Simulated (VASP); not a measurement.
Wanted: the native input for a VASP 6.6.1 run.

| Property | Result |
| --- | --- |
| Task | single point |
| Functional | LDA |
| Potentials or basis | VASP PAW LDA potentials, release 64 (Si, C) |
| Cutoff | 600 eV |
| k mesh | 6 × 6 × 2 |
| Occupations | gaussian, width 0.01 eV |
| Spin | no spin polarisation |
| Dipole correction | no |
| Further INCAR settings | ALGO = Normal; EDIFF = 1e-06; NBANDS = 16 |

The structure of SiC lies in POSCAR:

```
SiC
1.0
    3.0753562516      0.0000000000      0.0000000000
   -1.5376781258      2.6633366395      0.0000000000
    0.0000000000      0.0000000000      5.0481081077
Si C
2 2
Direct
    0.3333333333      0.6666666667     -0.0004084095
    0.6666666667      0.3333333333      0.4995915905
    0.3333333333      0.6666666667      0.3754084095
    0.6666666667      0.3333333333      0.8754084095
```

These files were run (other wordings do the same):

INCAR

```
PREC     = Accurate       # precision mode
ENCUT    = 600            # plane-wave cutoff, eV
EDIFF    = 1E-6           # SCF threshold, eV
ISMEAR   = 0              # smearing method
SIGMA    = 0.01           # smearing width, eV
LREAL    = F              # projectors in reciprocal space
LASPH    = T              # aspherical terms in the spheres
NELM     = 120            # most SCF steps
ALGO     = Normal         # electronic algorithm
ISIF     = 2              # what is computed and relaxed
LWAVE    = F              # write WAVECAR
LCHARG   = F              # write CHGCAR
NBANDS   = 16             # bands
GGA_COMPAT= F
```

KPOINTS

```
Automatic mesh
0
Gamma
  6 6 2
```

Potentials or basis: VASP PAW LDA potentials, release 64 (Si, C).

Command:

```sh
$ cat potpaw_LDA.64/Si/POTCAR potpaw_LDA.64/C/POTCAR > POTCAR
$ mpirun -np 1 vasp_std > vasp.out
```

Results of the run:

```yaml
Pressure: -3.8 GPa
Largest_force: 0.038 eV/Å
Band_gap_on_the_k_mesh: 2.14 eV, indirect (least direct gap 3.87 eV)
```

Caveat: the k points lie up to 0.62 Å⁻¹ apart.

Run time: 7.6 s on 1 thread of Intel(R) Xeon(R) Platinum 8559C (Emerald Rapids), with other jobs on the host, peak memory 0.15 GiB.
